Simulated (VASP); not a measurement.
Wanted: the native input for a VASP 6.6.1 run.

* Task: single point
* Functional: PBE
* Potentials or basis: VASP PAW PBE potentials, release 64 (Sn_d, F)
* Cutoff: 520 eV
* k mesh: 12 × 12 × 14
* Occupations: gaussian, width 0.1 eV
* Spin: no spin polarisation
* Dipole correction: no
* Further INCAR settings: ALGO = Normal; EDIFF = 1e-06; NBANDS = 24

The structure of Sn2F lies in POSCAR:

```
Sn2F
1.0
    4.9331825043      0.0000000000      0.0000000000
   -2.4665912521      4.2722613702      0.0000000000
    0.0000000000      0.0000000000      3.1500256564
Sn F
2 1
Direct
    0.6666666667      0.3333333333      0.5000000000
    0.3333333333      0.6666666667      0.5000000000
    0.0000000000      0.0000000000      0.0000000000
```

The cell was generated, and may not be a known phase.

These files were run (other wordings do the same):

INCAR

```
SYSTEM = Sn2F
  PREC = Accurate
  ENCUT = 520
  EDIFF = 1E-6
  ISMEAR = 0
  SIGMA = 0.1
  LREAL = .False.
  LASPH = .True.
  NELM = 60
  ALGO = Normal
  ISIF = 2
  LWAVE = .False.
  LCHARG = .False.
  GGA = PE
  NBANDS = 24
```

KPOINTS

```
Automatic mesh
0
Gamma
  12 12 14
  0 0 0
```

Potentials or basis: VASP PAW PBE potentials, release 64 (Sn_d, F).

Command:

```bash
$ cat potpaw_PBE.64/Sn_d/POTCAR potpaw_PBE.64/F/POTCAR > POTCAR
$ mpirun -np 1 vasp_std > vasp.out
```

Results of the run:

```
Pressure               : -0.2 GPa
Band gap on the k mesh : zero (an odd number of electrons rules out a gap without spin polarisation)
```

Caveat: spin-orbit coupling is left out, which moves the levels of the heavy elements.

Wall time 120 s on 1 thread of Intel(R) Xeon(R) Platinum 8559C (Emerald Rapids), on a shared host, peak memory 0.33 GiB.
